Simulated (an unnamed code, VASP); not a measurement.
## Ag: VASP beside the unnamed code

```xyz
1
Lattice="0.0000 2.0002 2.0002 2.0002 0.0000 2.0002 2.0002 2.0002 0.0000" Properties=species:S:1:pos:R:3 pbc="T T T"
Ag    0.0000    0.0000    0.0000
```

Alike in both runs: task single point; functional LDA; k mesh 35 × 35 × 35; no spin polarisation.

|  | VASP | unnamed code |
| --- | --- | --- |
| version | VASP 6.6.1 | unnamed code |
| potentials or method | VASP PAW LDA potentials, release 64 (Ag) | plane-wave PAW, scalar-relativistic |
| plane-wave cutoff (eV) | 500 | 420 |
| occupations | methfessel-paxton of order 1, width 0.1 eV | cold, width 0.1 eV |
| valence electrons in the cell | 11 | 19 |

```csv
,VASP,unnamed code,unnamed code less VASP
pressure (GPa),0.3,0.1,-0.19
```

LDA's correlation is that of Perdew and Zunger in VASP and of Perdew and Wang (1992) in the unnamed code. VASP's potentials hold 11 valence electrons a cell and the unnamed code's 19, so a difference there can come from the potentials and not from the codes.

Time and hardware:

|  | VASP | unnamed code |
| --- | --- | --- |
| wall time | not given | 10 s |
| run on | 1 core | 2 threads |
| processor | Intel Xeon 8259CL | Intel Xeon at 2.3 GHz |
| launch command | `mpirun -np 1 vasp_std > vasp.out` | `dft run input.yaml --threads 2 --pin off --max-ram 4096MiB --backend cpu --events-out ev --progress --plain --runs-dir out` |

Each time is that of a single run on a shared host, so it is rough. A time includes anything else that the run computed. The unnamed code was a development build.
